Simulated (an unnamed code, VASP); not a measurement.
# Two plane-wave programs on MgI2

INCAR

```
SYSTEM = MgI2
  PREC = Accurate
  ENCUT = 520
  EDIFF = 1E-6
  ISMEAR = 0
  SIGMA = 0.02
  LREAL = .False.
  LASPH = .True.
  NELM = 100
  ALGO = Normal
  ISIF = 2
  LWAVE = .False.
  LCHARG = .False.
  GGA = PS
  IBRION = 2
  NSW = 60
  EDIFFG = -0.008
```

File KPOINTS:

```
regular mesh
0
Gamma
  6 6 4
  0 0 0
```

The input POSCAR:

```
MgI2
1.0
    4.1307255317      0.0000000000      0.0000000000
   -2.0653627658      3.5773132465      0.0000000000
    0.0000000000      0.0000000000      6.8136052321
Mg I
1 2
Direct
    0.0000000000      0.0000000000      0.0000000000
    0.3333333333      0.6666666667      0.7591540252
    0.6666666667      0.3333333333      0.2408459748
```

Input for the unnamed code:

```yaml
crystal:
  lattice:
    - [4.1307255317, 0.0, 0.0]
    - [-2.0653627658, 3.5773132465, 0.0]
    - [0.0, 0.0, 6.8136052321]
  atoms:
    - { symbol: Mg, position: [0.0, 0.0, 0.0] }
    - { symbol: I, position: [0.3333333333, 0.6666666667, 0.7591540252] }
    - { symbol: I, position: [0.6666666667, 0.3333333333, 0.2408459748] }
basis:
  ecutwfc: 420
kpoints:
  mp_grid: { grid: [6, 6, 4] }
hamiltonian:
  xc: pbesol
scf:
  occupations: { method: gaussian, width: 0.02 }
output:
  forces: true
  stress: true
  eigenvalues: true
relax:
  adjacent_minimum: "off"
  f_tol: 0.008
  max_steps: 40
```

Change from the starting cell: strain along c alone, the other axes held, atoms relaxed: -3.0 %.

Alike in both runs: task relaxation of the atoms; functional PBEsol; k mesh 6 × 6 × 4; occupations gaussian, width 0.02 eV; no spin polarisation.

|  | VASP | unnamed code |
| --- | --- | --- |
| version | VASP 6.6.1 | unnamed code |
| potentials or method | VASP PAW PBE potentials, release 64 (Mg, I) | scalar-relativistic, plane waves, PAW |
| plane-wave cutoff (eV) | 520 | 420 |
| valence electrons in the cell | 16 | 44 |

```csv
,VASP,unnamed code,unnamed code less VASP
"gap on the k mesh at the Fermi level, each at its own relaxed structure (eV)",3.45,3.46,+0.015
```

VASP's potentials were made for PBE, not for PBEsol. VASP's potentials hold 16 valence electrons a cell and the unnamed code's 44, so a difference there can come from the potentials and not from the codes. The unnamed code's warnings: stress scf threshold loose.

Spin-orbit coupling is off throughout.

Cost of the runs:

|  | unnamed code | VASP |
| --- | --- | --- |
| wall time | 11 s | not given |
| run on | 1 thread | 1 core |
| processor | Arm Neoverse V2 | AMD EPYC 9R45 (Zen 5) |
| launch command | `dft run input.yaml --threads 1 --pin off --max-ram 2560MiB --backend cpu --events-out ev --progress --plain --runs-dir out` | `mpirun -np 1 vasp_std > vasp.out` |

Each time is that of a single run on a shared host, so it is rough. The unnamed code's time covers its whole relaxation, of 4 steps. The unnamed code was a development build. These times show the scale of the cost.
